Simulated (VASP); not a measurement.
# Cu (P6_3/mmc) in VASP: a series of runs

Cu is run at these levels: PBEsol; tasks: single point.

Program: VASP 6.6.1. These are calculated values, not measurements. Logs are shortened: lines on timing, memory, paths and dates and some standing lists are left out, and cuts for length are marked.

## Step 1: The cell of the first run

Symmetry: P6_3/mmc, No. 194, hexagonal system. Conventional cell: a = 2.737 Å, b = 2.737 Å, c = 3.784 Å, α = 90.00°, β = 90.00°, γ = 120.00°. Within 3.3 Å of Cu (site symmetry -6m2) lie 12 Cu at 2.46 to 2.74 Å.

This isn't the form of Cu at room conditions, which is fcc.

## Step 2: Single point, PBEsol

Contents of INCAR:

```
SYSTEM = Cu
PREC = Accurate
ENCUT = 600
EDIFF = 1E-6
ISMEAR = 0
SIGMA = 0.15
LREAL = .FALSE.
LASPH = .TRUE.
NELM = 120
ALGO = Normal
ISIF = 2
LWAVE = .FALSE.
LCHARG = .FALSE.
GGA = PS
NBANDS = 18
GGA_COMPAT = .FALSE.
```

Contents of KPOINTS:

```
Automatic mesh
0
G
  30 30 15
  0 0 0
```

Contents of POSCAR:

```
Cu
1.0
    2.7368244034      0.0000000000      0.0000000000
   -1.3684122017      2.3701594590      0.0000000000
    0.0000000000      0.0000000000      3.7835653200
Cu
2
Direct
    0.3333333333      0.6666666667      0.2500000000
    0.6666666667      0.3333333333      0.7500000000
```

Potentials or basis: VASP PAW PBE potentials, release 64 (Cu).

Started as:

```sh
$ cat potpaw_PBE.64/Cu/POTCAR > POTCAR
$ mpirun -np 1 vasp_std > vasp.out
```

OUTCAR:

```text
SYSTEM = Cu
   PREC = Accurate
   ENCUT = 600
   EDIFF = 1E-6
   ISMEAR = 0
   LREAL = .FALSE.
   LASPH = .TRUE.
   NELM = 120
   ISIF = 2
   GGA = PS

 ion  position               nearest neighbor table
   1  0.333  0.667  0.250-   2 2.46   2 2.46   2 2.46   2 2.46   2 2.46   2 2.46
   2  0.667  0.333  0.750-   1 2.46   1 2.46   1 2.46   1 2.46   1 2.46   1 2.46

  LATTYP: Found a hexagonal cell.
 ALAT       =     2.7368244034
 C/A-ratio  =     1.3824655010

  Lattice vectors:

 A1 = (   2.7368244034,   0.0000000000,   0.0000000000)
 A2 = (  -1.3684122017,   2.3701594590,   0.0000000000)
 A3 = (   0.0000000000,   0.0000000000,   3.7835653200)

Analysis of symmetry for initial positions (statically):
=====================================================================
 Subroutine PRICEL returns:
 Original cell was already a primitive cell.

 Routine SETGRP: Setting up the symmetry group for a
 hexagonal supercell.

 Subroutine GETGRP returns: Found 24 space group operations
 (whereof 12 operations were pure point group operations)
 out of a pool of 24 trial point group operations.

The static configuration has the point symmetry D_3d.
 The point group associated with its full space group is D_6h.

Analysis of symmetry for dynamics (positions and initial velocities):
=====================================================================
 Subroutine PRICEL returns:
 Original cell was already a primitive cell.

 Routine SETGRP: Setting up the symmetry group for a
 hexagonal supercell.

 Subroutine GETGRP returns: Found 24 space group operations
 (whereof 12 operations were pure point group operations)
 out of a pool of 24 trial point group operations.

The dynamic configuration has the point symmetry D_3d.
 The point group associated with its full space group is D_6h.

 Subroutine INISYM returns: Found 24 space group operations
 (whereof 12 operations are pure point group operations),
 and found     1 'primitive' translations

----------------------------------------------------------------------------------------

                                     Primitive cell

  volume of cell :      24.5429

  direct lattice vectors                    reciprocal lattice vectors
     2.736824403  0.000000000  0.000000000     0.365386979  0.210956271  0.000000000
    -1.368412202  2.370159459  0.000000000     0.000000000  0.421912541  0.000000000
     0.000000000  0.000000000  3.783565320     0.000000000  0.000000000  0.264300974

  length of vectors
     2.736824403  2.736824403  3.783565320     0.421912541  0.421912541  0.264300974

  position of ions in fractional coordinates (direct lattice)
     0.333333333  0.666666667  0.250000000
     0.666666667  0.333333333  0.750000000

  ion indices of the primitive-cell ions
   primitive index   ion index
                 1           1
                 2           2

----------------------------------------------------------------------------------------

 KPOINTS: Automatic mesh

Automatic generation of k-mesh.
 Grid dimensions read from file:
 generate k-points for:   30   30   15

 Generating k-lattice:

  Cartesian coordinates                     Fractional coordinates (reciprocal lattice)
     0.012179566  0.007031876  0.000000000     0.033333333  0.000000000  0.000000000
     0.000000000  0.014063751  0.000000000     0.000000000  0.033333333  0.000000000
     0.000000000  0.000000000  0.017620065     0.000000000  0.000000000  0.066666667

  Length of vectors
     0.014063751  0.014063751  0.017620065

  Shift w.r.t. Gamma in fractional coordinates (k-lattice)
     0.000000000  0.000000000  0.000000000

 Subroutine IBZKPT returns following result:
 ===========================================

 Found    728 irreducible k-points:

 Following reciprocal coordinates:
            Coordinates               Weight
  0.000000  0.000000  0.000000      1.000000
  0.033333  0.000000  0.000000      6.000000
  0.066667  0.000000  0.000000      6.000000
  0.100000  0.000000  0.000000      6.000000
  0.133333  0.000000  0.000000      6.000000
  0.166667  0.000000  0.000000      6.000000
[... 16 lines left out ...]
  0.233333  0.033333  0.000000     12.000000
  0.266667  0.033333  0.000000     12.000000
 [... further k-points ...]
   k-points           NKPTS =    728   k-points in BZ     NKDIM =    728   number of bands    NBANDS=     18
   number of dos      NEDOS =    301   number of ions     NIONS =      2
   total plane-waves  NPLWV =  17280
   dimension x,y,z NGX =    24 NGY =   24 NGZ =   30
   dimension x,y,z NGXF=    48 NGYF=   48 NGZF=   60
   ions per type =               2
   NGX,Y,Z   is equivalent  to a cutoff of  14.58, 14.58, 13.18 a.u.
   NGXF,Y,Z  is equivalent  to a cutoff of  29.16, 29.16, 26.36 a.u.
 SYSTEM =  Cu
   PREC   = accura    normal or accurate (medium, high low for compatibility)
   ISTART =      0    job   : 0-new  1-cont  2-samecut
   ICHARG =      2    charge: 1-file 2-atom 10-const
   ISPIN  =      1    spin polarized calculation?
   LNONCOLLINEAR =      F non collinear calculations
   LSORBIT =      F    spin-orbit coupling
   LASPH  =      T    aspherical Exc in radial PAW
   ENCUT  =  600.0 eV  44.10 Ry    6.64 a.u.   5.47  5.47  7.56*2*pi/ulx,y,z
   NELM   =    120;   NELMIN=  2; NELMDL= -5     # of ELM steps
   EDIFF  = 0.1E-05   stopping-criterion for ELM
   LREAL  =      F    real-space projection
   EDIFFG = 0.1E-04   stopping-criterion for IOM
   NSW    =      0    number of steps for IOM
   IBRION =     -1    ionic relax: 0-MD 1-quasi-New 2-CG
   NFREE  =      0    steps in history (QN), initial steepest desc. (CG)
   ISIF   =      2    stress and relaxation
   ISYM   =      2    0-nonsym 1-usesym 2-fastsym
   POTIM  = 0.5000    time-step for ionic-motion
   TEBEG  =    0.0;   TEEND  =   0.0 temperature during run
   PSTRESS=    0.0 pullay stress
   NELECT =      22.0000    total number of electrons
   NUPDOWN=      -1.0000    fix difference up-down
   EMIN   =  10.00;   EMAX   =-10.00  energy-range for DOS
   EFERMI =   0.00;   METHOD = LEGACY
   ISMEAR =     0;   SIGMA  =   0.15  broadening in eV -4-tet -1-fermi 0-gaus
   EFERMI_NEDOS =   21; number of points for ismear=-14 and -15
   IALGO  =     38    algorithm
   IMIX   =      4    mixing-type and parameters
     AMIX     =   0.40;   BMIX     =  1.00
     AMIX_MAG =   1.60;   BMIX_MAG =  1.00
  volume/ion in A,a.u.               =      12.27        82.81
  Fermi-wavevector in a.u.,A,eV,Ry     =   1.578485  2.982904 33.900482  2.491615
  Thomas-Fermi vector in A             =   2.679009
   LORBIT       =      0    0 simple, 1 ext, 2 COOP (PROOUT), +10 PAW based schemes
   GGA     = PS    functional components
   LHFCALC =     F    Hartree Fock is set to
   AEXX    =    0.0000 exact exchange contribution
   IVDW    =     0    specifies the selected vdW correction
   LEPSILON=     F    determine dielectric tensor
   LRPA    =     F    only Hartree local field effects (RPA)
 non-spin polarized calculation
 Gauss-broadening in eV      SIGMA  =   0.15
  energy-cutoff  :      600.00
  volume of cell :       24.54
 maximum number of plane-waves:       849
 NGX is ok and might be reduce to    24

 number of electron      22.0000013 magnetization

 Free energy of the ion-electron system (eV)
  ---------------------------------------------------
  ext. energy  EPLUGINS =         0.00000000
  ---------------------------------------------------
  free energy    TOTEN  =        -8.36211478 eV

  energy without entropy =       -8.35495061  energy(sigma->0) =       -8.35853270

 E-fermi :   6.9282     XC(G=0): -12.6695

 val. band max:        6.9265192184   @ k =   0.2667   0.2000   0.4667
 cond. band min:       6.9336382285   @ k =   0.2333   0.2333   0.4667
 fundamental gap:      0.0071190101
 Fermi energy:         6.9282270958

 k-point     1 :       0.0000    0.0000    0.0000
  band No.  band energies     occupation
      1      -2.1592      2.00000
      2       2.2494      2.00000
      3       4.0405      2.00000
      4       4.0405      2.00000
      5       4.1311      2.00000
      6       4.1311      2.00000
[... 10 lines left out ...]
     17      26.8201      0.00000
     18      26.8201      0.00000

 k-point     2 :       0.0333    0.0000    0.0000
  band No.  band energies     occupation
      1      -2.1281      2.00000
      2       2.2620      2.00000
      3       4.0209      2.00000
      4       4.0511      2.00000
      5       4.1233      2.00000
      6       4.1234      2.00000
[... 10 lines left out ...]
     17      27.2091      0.00000
     18      27.6288      0.00000

 k-point     3 :       0.0667    0.0000    0.0000
  band No.  band energies     occupation
      1      -2.0348      2.00000
      2       2.2990      2.00000
      3       3.9678      2.00000
      4       4.0828      2.00000
      5       4.0987      2.00000
      6       4.1005      2.00000
[... 10 lines left out ...]
     17      28.0323      0.00000
     18      28.5555      0.00000

 k-point     4 :       0.1000    0.0000    0.0000
  band No.  band energies     occupation
      1      -1.8804      2.00000
      2       2.3572      2.00000
      3       3.8926      2.00000
      4       4.0523      2.00000
      5       4.0648      2.00000
      6       4.1344      2.00000
[... 10 lines left out ...]
     17      29.0075      0.00000
     18      29.2368      0.00000

 k-point     5 :       0.1333    0.0000    0.0000
  band No.  band energies     occupation
      1      -1.6662      2.00000
      2       2.4313      2.00000
      3       3.8054      2.00000
      4       3.9771      2.00000
      5       4.0189      2.00000
      6       4.2043      2.00000
[... 10 lines left out ...]
     17      29.3757      0.00000
     18      29.7635      0.00000

 k-point     6 :       0.1667    0.0000    0.0000
  band No.  band energies     occupation
      1      -1.3946      2.00000
      2       2.5136      2.00000
      3       3.7141      2.00000
      4       3.8688      2.00000
      5       3.9661      2.00000
      6       4.2901      2.00000
[... 10 lines left out ...]
     17      28.0664      0.00000
     18      29.2326      0.00000

 k-point     7 :       0.2000    0.0000    0.0000
  band No.  band energies     occupation
      1      -1.0688      2.00000
      2       2.5944      2.00000
      3       3.6258      2.00000
      4       3.7322      2.00000
      5       3.9092      2.00000
      6       4.3343      2.00000
[... 10 lines left out ...]
     17      26.7973      0.00000
     18      28.0687      0.00000

 k-point     8 :       0.2333    0.0000    0.0000
  band No.  band energies     occupation
      1      -0.6938      2.00000
      2       2.6622      2.00000
      3       3.5479      2.00000
      4       3.5812      2.00000
      5       3.8512      2.00000
      6       4.3519      2.00000
[... 10 lines left out ...]
     17      25.5715      0.00000
     18      26.8492      0.00000
[... 229 lines left out ...]
     17      28.6445      0.00000
     18      30.0551      0.00000

 k-point    20 :       0.1333    0.0333    0.0000
  band No.  band energies     occupation
      1      -1.5147      2.00000
      2       2.4794      2.00000
      3       3.7497      2.00000
      4       3.9157      2.00000
      5       3.9917      2.00000
      6       4.2549      2.00000
[... 10 lines left out ...]
     17      28.7296      0.00000
     18      29.3128      0.00000

 k-point    21 :       0.1667    0.0333    0.0000
  band No.  band energies     occupation
      1      -1.2158      2.00000
      2       2.5617      2.00000
      3       3.6592      2.00000
      4       3.7918      2.00000
      5       3.9374      2.00000
      6       4.3285      2.00000
[... 10 lines left out ...]
     17      27.4412      0.00000
     18      28.6685      0.00000

 k-point    22 :       0.2000    0.0333    0.0000
  band No.  band energies     occupation
      1      -0.8652      2.00000
      2       2.6370      2.00000
      3       3.5750      2.00000
      4       3.6471      2.00000
      5       3.8805      2.00000
      6       4.3395      2.00000
[... 10 lines left out ...]
     17      26.1943      0.00000
     18      27.4827      0.00000

 k-point    23 :       0.2333    0.0333    0.0000
  band No.  band energies     occupation
      1      -0.4687      2.00000
      2       2.6941      2.00000
      3       3.4958      2.00000
      4       3.5044      2.00000
      5       3.8236      2.00000
      6       4.3656      2.00000
[... 10 lines left out ...]
     17      24.9916      0.00000
     18      26.3005      0.00000

 k-point    24 :       0.2667    0.0333    0.0000
  band No.  band energies     occupation
      1      -0.0354      2.00000
      2       2.7246      2.00000
      3       3.3500      2.00000
      4       3.4544      2.00000
      5       3.7690      2.00000
      6       4.4087      2.00000
[... 10 lines left out ...]
     17      23.8348      0.00000
     18      25.2342      0.00000

 [... further k-points ...]

------------------------ aborting loop because EDIFF is reached ----------------------------------------

  FORCE on cell =-STRESS in cart. coord.  units (eV):
  Direction    XX          YY          ZZ          XY          YZ          ZX
  --------------------------------------------------------------------------------------
  -------------------------------------------------------------------------------------
  Total       -1.9484230     -1.9484230      0.9072188      0.0000000     -0.0000000      0.0000000
  in kB     -127.1944316   -127.1944316     59.2238837      0.0000000     -0.0000000      0.0000000
  external PRESSURE =     -65.0549931 kB  Pullay stress =       0.0000000 kB

 VOLUME and BASIS-vectors are now :
 -----------------------------------------------------------------------------
  energy-cutoff  :      600.00
  volume of cell :       24.54
      direct lattice vectors                 reciprocal lattice vectors
     2.736824403  0.000000000  0.000000000     0.365386979  0.210956271  0.000000000
    -1.368412202  2.370159459  0.000000000     0.000000000  0.421912541  0.000000000
     0.000000000  0.000000000  3.783565320     0.000000000  0.000000000  0.264300974

 POSITION                                       TOTAL-FORCE (eV/Angst)
 -----------------------------------------------------------------------------------
     -0.00000      1.58011      0.94589         0.000000     -0.000000      0.000000
      1.36841      0.79005      2.83767        -0.000000      0.000000      0.000000
 -----------------------------------------------------------------------------------
    total drift:                                0.000000     -0.000000      0.000000

  FREE ENERGIE OF THE ION-ELECTRON SYSTEM (eV)
  ---------------------------------------------------
  free  energy   TOTEN  =        -8.3621147819 eV

  energy  without entropy=       -8.3549506097  energy(sigma->0) =       -8.35853270
```

Wall time 3.7 min (1 thread of Intel Xeon Platinum 8259CL at 2.50GHz (Skylake/Cascade Lake), shared host); peak memory 0.42 GiB.

What came out:

```yaml
Free_energy: -8.3621 eV
Pressure: -6.5 GPa
Band_gap_on_the_k_mesh: zero (bands 11 and 12 overlap by 4.94 eV)
```

Stress tensor (GPa, compression positive):
```
-12.72   0.00   0.00
  0.00 -12.72   0.00
  0.00   0.00   5.92
```

Caveat: the stress differs along the axes, from -13 to 6 GPa; the PAW data sets were made with another functional, which shifts forces and pressure a little.

## Step 3: Single point, PBEsol (strain +0.040 along x and y, -0.080 along z)

Contents of INCAR:

```
PREC     = Accurate       # precision mode
ENCUT    = 520            # plane-wave cutoff, eV
EDIFF    = 1E-6           # SCF threshold, eV
ISMEAR   = 0              # smearing method
SIGMA    = 0.15           # smearing width, eV
LREAL    = F              # projectors in reciprocal space
LASPH    = T              # aspherical terms in the spheres
NELM     = 80             # most SCF steps
ALGO     = Fast           # electronic algorithm
ISIF     = 2              # what is computed and relaxed
LWAVE    = F              # write WAVECAR
LCHARG   = F              # write CHGCAR
GGA      = PS             # functional
NBANDS   = 18             # bands
```

Contents of KPOINTS:

```
Automatic mesh
0
Gamma
  24 24 12
```

Contents of POSCAR:

```
Cu
1.0
    2.6354605366      0.0000000000      0.0000000000
   -1.3177302683      2.2823757754      0.0000000000
    0.0000000000      0.0000000000      3.7835653200
Cu
2
Direct
    0.3333333333      0.6666666667      0.2500000000
    0.6666666667      0.3333333333      0.7500000000
```

Potentials or basis: VASP PAW PBE potentials, release 64 (Cu).

Started as:

```sh
$ cat potpaw_PBE.64/Cu/POTCAR > POTCAR
$ mpirun -np 1 vasp_std > vasp.out
```

It took 5.4 min on 1 thread of Intel Xeon 8259CL, shared host; peak memory 0.22 GiB.

The run converged. Its results:

```
Free energy            : -8.4586 eV
Pressure               : 2.8 GPa
Band gap on the k mesh : zero (bands 11 and 12 overlap by 5.43 eV)
```

Stress tensor (GPa, compression positive):
```
-4.19  0.00  0.00
 0.00 -4.19  0.00
 0.00  0.00 16.73
```

Levels at points of the mesh, in eV from the Fermi level:
```tsv
k point	band 7	band 8	band 9	band 10	band 11	band 12	band 13	band 14	band 15	band 16
(0.00, 0.00, 0.00)	-2.76	-2.76	-2.66	-1.72	-1.72	0.27	5.91	19.50	19.50	19.94
(0.50, 0.00, 0.00)	-2.50	-1.89	-1.68	-1.43	-0.30	1.11	8.66	9.57	11.34	11.71
(0.00, 0.00, 0.50)	-3.08	-3.08	-1.92	-1.92	-1.92	-1.92	16.34	16.34	20.76	20.76
(0.50, 0.00, 0.50)	-2.00	-2.00	-1.74	-1.74	0.32	0.32	4.80	4.80	15.14	15.14
```

Caveat: the cell differs from its parent crystal (strain +0.040 along x and y, -0.080 along z); the stress differs along the axes, from -4 to 17 GPa; the PAW data sets were made with another functional, which shifts forces and pressure a little.

## Step 4: Single point, PBEsol (strain +0.040 along x and y, -0.040 along z)

Contents of INCAR:

```
SYSTEM = Cu
PREC = Accurate
ENCUT = 520
EDIFF = 1E-6
ISMEAR = 0
SIGMA = 0.15
LREAL = .False.
LASPH = .True.
NELM = 80
ALGO = Fast
ISIF = 2
LWAVE = .False.
LCHARG = .False.
GGA = PS
NBANDS = 18
```

Contents of KPOINTS:

```
Automatic mesh
0
Gamma
  24 24 12
  0 0 0
```

POSCAR, as its differences from that of step 3:

```diff
@@ -4,3 +4,3 @@
    -1.3177302683      2.2823757754      0.0000000000
-    0.0000000000      0.0000000000      3.7835653200
+    0.0000000000      0.0000000000      3.9480681600
 Cu
```

Started as:

```sh
$ cat potpaw_PBE.64/Cu/POTCAR > POTCAR
$ mpirun -np 1 vasp_std > vasp.out
```

Wall time 5.6 min (1 thread of Intel Xeon 8259CL, shared host); peak memory 0.22 GiB.

Results (log left out):

```yaml
Free_energy: -8.5212 eV
Pressure: -5.4 GPa
Band_gap_on_the_k_mesh: zero (bands 11 and 12 overlap by 5.51 eV)
```

Stress tensor (GPa, compression positive):
```
-9.81  0.00  0.00
 0.00 -9.81  0.00
 0.00  0.00  3.39
```

Levels at points of the mesh, in eV from the Fermi level:
| k point | band 7 | band 8 | band 9 | band 10 | band 11 | band 12 | band 13 | band 14 | band 15 | band 16 |
| --- | --- | --- | --- | --- | --- | --- | --- | --- | --- | --- |
| (0.00, 0.00, 0.00) | -2.69 | -2.69 | -2.69 | -1.70 | -1.70 | -0.16 | 4.96 | 19.76 | 19.76 | 20.15 |
| (0.50, 0.00, 0.00) | -2.52 | -1.77 | -1.62 | -1.47 | -0.21 | 1.19 | 8.13 | 8.84 | 11.10 | 11.64 |
| (0.00, 0.00, 0.50) | -3.06 | -3.06 | -1.91 | -1.91 | -1.91 | -1.91 | 14.68 | 14.68 | 20.91 | 20.91 |
| (0.50, 0.00, 0.50) | -1.92 | -1.92 | -1.67 | -1.67 | 0.38 | 0.38 | 4.61 | 4.61 | 15.11 | 15.11 |

Caveat: the cell differs from its parent crystal (strain +0.040 along x and y, -0.040 along z); the stress differs along the axes, from -10 to 3 GPa; the PAW data sets were made with another functional, which shifts forces and pressure a little.

## Step 5: Overview

| cell | k mesh | cutoff (eV) | gap on the mesh (eV) | pressure (GPa) |
| --- | --- | --- | --- | --- |
| a = 2.737, b = 2.737, c = 3.784 Å, angles 90.0, 90.0, 120.0°, 2 atoms | 30 × 30 × 15 | 600 | none | -6.5 |
| a = 2.635, b = 2.635, c = 3.784 Å, angles 90.0, 90.0, 120.0°, 2 atoms | 24 × 24 × 12 | 520 | none | 2.8 |
| a = 2.635, b = 2.635, c = 3.948 Å, angles 90.0, 90.0, 120.0°, 2 atoms | 24 × 24 × 12 | 520 | none | -5.4 |

Alike in all rows: task single point; level PBEsol; potentials or basis VASP PAW PBE potentials, release 64 (Cu); no spin polarisation; smearing gaussian 0.15 eV.

Caveats: the PAW data sets were made with another functional, which shifts forces and pressure a little; the stress differs along the axes, from -13 to 6 GPa (at least some runs); the stress differs along the axes, from -4 to 17 GPa (at least some runs); the stress differs along the axes, from -10 to 3 GPa (at least some runs).

Absolute energies hang on the potentials; compare differences alone.

The gap in the log of VASP goes by the Fermi energy; the results here count the filled bands.